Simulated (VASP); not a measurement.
A run of VASP 6.6.1 is set up as follows.

File INCAR:

```
SYSTEM = Na
ALGO     = Normal         ! electronic algorithm
EDIFF    = 1E-6           ! SCF threshold, eV
ENCUT    = 500            ! plane-wave cutoff, eV
GGA_COMPAT= .FALSE.      
ISIF     = 2              ! what is computed and relaxed
ISMEAR   = 0              ! smearing method
LASPH    = .TRUE.         ! aspherical terms in the spheres
LCHARG   = .FALSE.        ! write CHGCAR
LREAL    = .FALSE.        ! projectors in reciprocal space
LWAVE    = .FALSE.        ! write WAVECAR
NBANDS   = 10             ! bands
NELM     = 120            ! most SCF steps
PREC     = Accurate       ! precision mode
SIGMA    = 0.1            ! smearing width, eV
```

KPOINTS

```
k-points
0
G
  22 22 22
  0 0 0
```

File POSCAR:

```
Na
1.0
   -2.0256937445      2.0256937445      2.0256937445
    2.0256937445     -2.0256937445      2.0256937445
    2.0256937445      2.0256937445     -2.0256937445
Na
1
Direct
    0.0000000000      0.0000000000      0.0000000000
```

Potentials or basis: VASP PAW LDA potentials, release 64 (Na_pv).

Run with:

```bash
$ cat potpaw_LDA.64/Na_pv/POTCAR > POTCAR
$ mpirun -np 1 vasp_std > vasp.out
```

Q: Estimate the band gap on the k mesh.

A: Zero (an odd number of electrons rules out a gap without spin polarisation).

Q: Predict the pressure.

A: 0.0 GPa.

The LDA single point behind this took 1.9 min of wall time on one MPI rank of Intel Xeon (Emerald Rapids). The host was shared with other jobs.
